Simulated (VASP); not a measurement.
# MgO (I-4m2) in VASP: notebook

Aim: see how the results for MgO move with the level of theory and the settings. Levels: PBE, r2SCAN, HSE06. Tasks: single point.

All numbers are computed with VASP 6.6.1; they aren't measurements. Logs are shortened: lines on timing, memory, paths and dates and some standing lists are left out, and cuts for length are marked.

## Step 1: The cell of the first run

The structure is tetragonal, space group I-4m2 (No. 119). The conventional cell has a = 3.169 Å, b = 3.169 Å, c = 4.676 Å, α = 90.00°, β = 90.00°, γ = 90.00°. Mg (site symmetry -4m2) has 4 O at 1.97 Å within 2.6 Å. O (site symmetry -4m2) has 4 Mg at 1.97 Å within 2.6 Å.

## Step 2: Single point, PBE (epitaxial xy strain -1.8%)

File INCAR:

```
SYSTEM = MgO
PREC = Accurate
ENCUT = 520
EDIFF = 1E-6
ISMEAR = -1
SIGMA = 0.02
LREAL = .FALSE.
LASPH = .TRUE.
NELM = 100
ALGO = Normal
ISIF = 2
LWAVE = .FALSE.
LCHARG = .TRUE.
GGA = PE
LELF = .TRUE.
LVHAR = .TRUE.
NBANDS = 11
```

File KPOINTS:

```
Automatic mesh
0
G
  10 10 10
  0 0 0
```

File POSCAR:

```
MgO
1.0
    0.0000000000      2.2407013595      2.3378139462
    2.2407013595      0.0000000000      2.3378139462
    2.2407013595      2.2407013595      0.0000000000
Mg O
1 1
Direct
    0.0000000000      0.0000000000      0.0000000000
    0.2500000000      0.2500000000      0.2500000000
```

Potentials or basis: VASP PAW PBE potentials, release 64 (Mg, O).

Launch:

```sh
cat potpaw_PBE.64/Mg/POTCAR potpaw_PBE.64/O/POTCAR > POTCAR
mpirun -np 1 vasp_std > vasp.out
```

OUTCAR:

```text
SYSTEM = MgO
   PREC = Accurate
   ENCUT = 520
   EDIFF = 1E-6
   ISMEAR = -1
   LREAL = .FALSE.
   LASPH = .TRUE.
   NELM = 100
   ISIF = 2
   GGA = PE

 ion  position               nearest neighbor table
   1  0.000  0.000  0.000-   2 1.97   2 1.97   2 1.97   2 1.97
   2  0.250  0.250  0.250-   1 1.97   1 1.97   1 1.97   1 1.97

  LATTYP: Found a body centered tetragonal cell.
 ALAT       =     3.1688302518
 C/A-ratio  =     1.4755059504

  Lattice vectors:

 A1 = (  -2.2407013595,   0.0000000000,   2.3378139462)
 A2 = (   2.2407013595,   0.0000000000,   2.3378139462)
 A3 = (   0.0000000000,   2.2407013595,  -2.3378139462)

Analysis of symmetry for initial positions (statically):
=====================================================================
 Subroutine PRICEL returns:
 Original cell was already a primitive cell.

 Routine SETGRP: Setting up the symmetry group for a
 body centered tetragonal supercell.

 Subroutine GETGRP returns: Found  8 space group operations
 (whereof  8 operations were pure point group operations)
 out of a pool of 16 trial point group operations.

The static configuration has the point symmetry D_2d.

Analysis of symmetry for dynamics (positions and initial velocities):
=====================================================================
 Subroutine PRICEL returns:
 Original cell was already a primitive cell.

 Routine SETGRP: Setting up the symmetry group for a
 body centered tetragonal supercell.

 Subroutine GETGRP returns: Found  8 space group operations
 (whereof  8 operations were pure point group operations)
 out of a pool of 16 trial point group operations.

The dynamic configuration has the point symmetry D_2d.

 Subroutine INISYM returns: Found  8 space group operations
 (whereof  8 operations are pure point group operations),
 and found     1 'primitive' translations

----------------------------------------------------------------------------------------

                                     Primitive cell

  volume of cell :      23.4751

  direct lattice vectors                    reciprocal lattice vectors
     0.000000000  2.240701360  2.337813946    -0.223144418  0.223144418  0.213875018
     2.240701360  0.000000000  2.337813946     0.223144418 -0.223144418  0.213875018
     2.240701360  2.240701360  0.000000000     0.223144418  0.223144418 -0.213875018

  length of vectors
     3.238227390  3.238227390  3.168830252     0.381220914  0.381220914  0.381220914

  position of ions in fractional coordinates (direct lattice)
     0.000000000  0.000000000  0.000000000
     0.250000000  0.250000000  0.250000000

  ion indices of the primitive-cell ions
   primitive index   ion index
                 1           1
                 2           2

----------------------------------------------------------------------------------------

 KPOINTS: Automatic mesh

Automatic generation of k-mesh.
 Grid dimensions read from file:
 generate k-points for:   10   10   10

 Generating k-lattice:

  Cartesian coordinates                     Fractional coordinates (reciprocal lattice)
    -0.022314442  0.022314442  0.021387502     0.100000000  0.000000000  0.000000000
     0.022314442 -0.022314442  0.021387502     0.000000000  0.100000000  0.000000000
     0.022314442  0.022314442 -0.021387502     0.000000000  0.000000000  0.100000000

  Length of vectors
     0.038122091  0.038122091  0.038122091

  Shift w.r.t. Gamma in fractional coordinates (k-lattice)
     0.000000000  0.000000000  0.000000000

 Subroutine IBZKPT returns following result:
 ===========================================

 Found    102 irreducible k-points:

 Following reciprocal coordinates:
            Coordinates               Weight
  0.000000  0.000000  0.000000      1.000000
  0.100000  0.000000  0.000000      8.000000
  0.200000  0.000000  0.000000      8.000000
  0.300000 -0.000000  0.000000      8.000000
  0.400000 -0.000000  0.000000      8.000000
  0.500000  0.000000  0.000000      4.000000
[... 16 lines left out ...]
  0.300000  0.300000  0.000000      2.000000
  0.400000  0.300000  0.000000      8.000000
 [... further k-points ...]
   k-points           NKPTS =    102   k-points in BZ     NKDIM =    102   number of bands    NBANDS=     11
   number of dos      NEDOS =    301   number of ions     NIONS =      2
   total plane-waves  NPLWV =  13824
   dimension x,y,z NGX =    24 NGY =   24 NGZ =   24
   dimension x,y,z NGXF=    48 NGYF=   48 NGZF=   48
   ions per type =               1   1
   NGX,Y,Z   is equivalent  to a cutoff of  12.32, 12.32, 12.59 a.u.
   NGXF,Y,Z  is equivalent  to a cutoff of  24.64, 24.64, 25.18 a.u.
 SYSTEM =  MgO
   PREC   = accura    normal or accurate (medium, high low for compatibility)
   ISTART =      0    job   : 0-new  1-cont  2-samecut
   ICHARG =      2    charge: 1-file 2-atom 10-const
   ISPIN  =      1    spin polarized calculation?
   LNONCOLLINEAR =      F non collinear calculations
   LSORBIT =      F    spin-orbit coupling
   LASPH  =      T    aspherical Exc in radial PAW
   ENCUT  =  520.0 eV  38.22 Ry    6.18 a.u.   6.02  6.02  5.89*2*pi/ulx,y,z
   NELM   =    100;   NELMIN=  2; NELMDL= -5     # of ELM steps
   EDIFF  = 0.1E-05   stopping-criterion for ELM
   LREAL  =      F    real-space projection
[... 7 lines left out ...]
   TEBEG  =    0.0;   TEEND  =   0.0 temperature during run
   PSTRESS=    0.0 pullay stress
   NELECT =       8.0000    total number of electrons
   NUPDOWN=      -1.0000    fix difference up-down
   EMIN   =  10.00;   EMAX   =-10.00  energy-range for DOS
   EFERMI =   0.00;   METHOD = LEGACY
   ISMEAR =    -1;   SIGMA  =   0.02  broadening in eV -4-tet -1-fermi 0-gaus
   EFERMI_NEDOS =   21; number of points for ismear=-14 and -15
   IALGO  =     38    algorithm
   IMIX   =      4    mixing-type and parameters
     AMIX     =   0.40;   BMIX     =  1.00
     AMIX_MAG =   1.60;   BMIX_MAG =  1.00
  volume/ion in A,a.u.               =      11.74        79.21
  Fermi-wavevector in a.u.,A,eV,Ry     =   1.143498  2.160898 17.790820  1.307588
  Thomas-Fermi vector in A             =   2.280193
   LORBIT       =      0    0 simple, 1 ext, 2 COOP (PROOUT), +10 PAW based schemes
   GGA     = PE    functional components
   LHFCALC =     F    Hartree Fock is set to
   AEXX    =    0.0000 exact exchange contribution
   IVDW    =     0    specifies the selected vdW correction
   LEPSILON=     F    determine dielectric tensor
   LRPA    =     F    only Hartree local field effects (RPA)
 non-spin polarized calculation
  energy-cutoff  :      520.00
  volume of cell :       23.48
 maximum number of plane-waves:       652
   NGX = 13   NGY = 13   NGZ = 11

 number of electron       8.0000005 magnetization

 Free energy of the ion-electron system (eV)
  ---------------------------------------------------
  ext. energy  EPLUGINS =         0.00000000
  ---------------------------------------------------
  free energy    TOTEN  =       -11.68142944 eV

  energy without entropy =      -11.68142944  energy(sigma->0) =      -11.68142944

 E-fermi :   1.3838     XC(G=0):  -9.7750

 val. band max:        0.9020266488   @ k =  -0.1000   0.1000   0.0000
 cond. band min:       4.5630618133   @ k =   0.0000   0.0000   0.0000
 fundamental gap:      3.6610351645
 Fermi energy:         1.3837937488

 k-point     1 :       0.0000    0.0000    0.0000
  band No.  band energies     occupation
      1     -15.0807      2.00000
      2       0.7920      2.00000
      3       0.8910      2.00000
      4       0.8910      2.00000
      5       4.5631      0.00000
      6      17.8142      0.00000
      7      17.8176      0.00000
      8      17.8176      0.00000
      9      20.4782      0.00000
     10      20.5949      0.00000
     11      21.8324      0.00000

 k-point     2 :       0.1000    0.0000    0.0000
  band No.  band energies     occupation
      1     -15.0197      2.00000
      2       0.3778      2.00000
      3       0.8024      2.00000
      4       0.8790      2.00000
      5       5.1232      0.00000
      6      16.8685      0.00000
      7      17.7228      0.00000
      8      17.8584      0.00000
      9      19.3335      0.00000
     10      20.3530      0.00000
     11      21.0467      0.00000

 k-point     3 :       0.2000    0.0000    0.0000
  band No.  band energies     occupation
      1     -14.8558      2.00000
      2      -0.5429      2.00000
      3       0.7352      2.00000
      4       0.8482      2.00000
      5       6.2897      0.00000
      6      15.0506      0.00000
      7      16.9508      0.00000
      8      17.5142      0.00000
      9      19.5361      0.00000
     10      19.9794      0.00000
     11      20.5482      0.00000

 k-point     4 :       0.3000   -0.0000    0.0000
  band No.  band energies     occupation
      1     -14.6437      2.00000
      2      -1.4088      2.00000
      3       0.6574      2.00000
      4       0.8108      2.00000
      5       7.5681      0.00000
      6      13.2458      0.00000
      7      16.0464      0.00000
      8      16.7400      0.00000
      9      20.1147      0.00000
     10      20.8365      0.00000
     11      20.9395      0.00000

 k-point     5 :       0.4000   -0.0000    0.0000
  band No.  band energies     occupation
      1     -14.4634      2.00000
      2      -2.0042      2.00000
      3       0.5962      2.00000
      4       0.7812      2.00000
      5       8.8035      0.00000
      6      11.6684      0.00000
      7      15.4461      0.00000
      8      16.1608      0.00000
      9      20.4274      0.00000
     10      22.1127      0.00000
     11      22.1453      0.00000
[... 211 lines left out ...]
 k-point    21 :      -0.3000    0.2000    0.0000
  band No.  band energies     occupation
      1     -14.4037      2.00000
      2      -1.6197      2.00000
      3      -0.1899      2.00000
      4       0.7657      2.00000
      5       9.0602      0.00000
      6      12.0842      0.00000
      7      14.1260      0.00000
      8      16.5282      0.00000
      9      20.8377      0.00000
     10      21.8505      0.00000
     11      23.4314      0.00000

 k-point    22 :      -0.2000    0.2000    0.0000
  band No.  band energies     occupation
      1     -14.5665      2.00000
      2      -1.3123      2.00000
      3       0.0889      2.00000
      4       0.8520      2.00000
      5       8.0403      0.00000
      6      13.4863      0.00000
      7      14.4677      0.00000
      8      16.8951      0.00000
      9      19.6276      0.00000
     10      21.9327      0.00000
     11      22.8358      0.00000

 k-point    23 :       0.3000    0.3000    0.0000
  band No.  band energies     occupation
      1     -14.5386      2.00000
      2      -1.2646      2.00000
      3       0.4547      2.00000
      4       0.4547      2.00000
      5       7.4298      0.00000
      6      12.6927      0.00000
      7      15.3265      0.00000
      8      17.7617      0.00000
      9      17.7617      0.00000
     10      24.2704      0.00000
     11      24.3808      0.00000

 k-point    24 :       0.4000    0.3000    0.0000
  band No.  band energies     occupation
      1     -14.4039      2.00000
      2      -1.5124      2.00000
      3       0.2343      2.00000
      4       0.3952      2.00000
      5       7.7177      0.00000
      6      12.3749      0.00000
      7      14.9235      0.00000
      8      17.6647      0.00000
      9      18.0304      0.00000
     10      24.2326      0.00000
     11      24.9768      0.00000

 [... further k-points ...]

------------------------ aborting loop because EDIFF is reached ----------------------------------------

  FORCE on cell =-STRESS in cart. coord.  units (eV):
  Direction    XX          YY          ZZ          XY          YZ          ZX
  --------------------------------------------------------------------------------------
  -------------------------------------------------------------------------------------
  Total        0.8298803      0.8298803      0.5414206      0.0000000      0.0000000      0.0000000
  in kB       56.6393375     56.6393375     36.9519592      0.0000000      0.0000000      0.0000000
  external PRESSURE =      50.0768781 kB  Pullay stress =       0.0000000 kB

 VOLUME and BASIS-vectors are now :
 -----------------------------------------------------------------------------
  energy-cutoff  :      520.00
  volume of cell :       23.48
      direct lattice vectors                 reciprocal lattice vectors
     0.000000000  2.240701360  2.337813946    -0.223144418  0.223144418  0.213875018
     2.240701360  0.000000000  2.337813946     0.223144418 -0.223144418  0.213875018
     2.240701360  2.240701360  0.000000000     0.223144418  0.223144418 -0.213875018

 POSITION                                       TOTAL-FORCE (eV/Angst)
 -----------------------------------------------------------------------------------
      0.00000      0.00000      0.00000        -0.000000     -0.000000     -0.000000
      1.12035      1.12035      1.16891         0.000000      0.000000      0.000000
 -----------------------------------------------------------------------------------
    total drift:                               -0.000001     -0.000001     -0.000001

  FREE ENERGIE OF THE ION-ELECTRON SYSTEM (eV)
  ---------------------------------------------------
  free  energy   TOTEN  =       -11.6814294427 eV

  energy  without entropy=      -11.6814294427  energy(sigma->0) =      -11.68142944
```

Wall time 17 s (1 thread of Intel Xeon Platinum 8259CL at 2.50GHz (Skylake/Cascade Lake), shared host); peak memory 0.16 GiB.

What came out:

```yaml
Free_energy: -11.6814 eV
Pressure: 5.0 GPa
Band_gap_on_the_k_mesh: 3.66 eV (least direct gap 3.67 eV)
```

Stress tensor (GPa, compression positive):
```
5.66 0.00 0.00
0.00 5.66 0.00
0.00 0.00 3.70
```

Levels at points of the mesh, in eV from the valence-band top:
| k point | band 2 | band 3 | band 4 | band 5 | band 6 | band 7 |
| --- | --- | --- | --- | --- | --- | --- |
| (0.00, 0.00, 0.00) | -0.11 | -0.01 | -0.01 | 3.66 | 16.91 | 16.92 |
| (0.50, 0.00, 0.00) | -3.12 | -0.33 | -0.13 | 8.81 | 9.74 | 14.34 |
| (0.50, 0.50, 0.00) | -2.72 | -0.66 | -0.66 | 6.25 | 11.55 | 14.11 |
| (0.50, 0.00, 0.50) | -2.52 | -0.86 | -0.84 | 6.25 | 11.53 | 14.37 |

Caveat: the cell differs from its parent crystal (epitaxial xy strain -1.8%); the cell stands under pressure; the structure was generated, so it needn't be the stable form of MgO. A k mesh can miss the band edges.

(Part 1 of 3 ends here.)
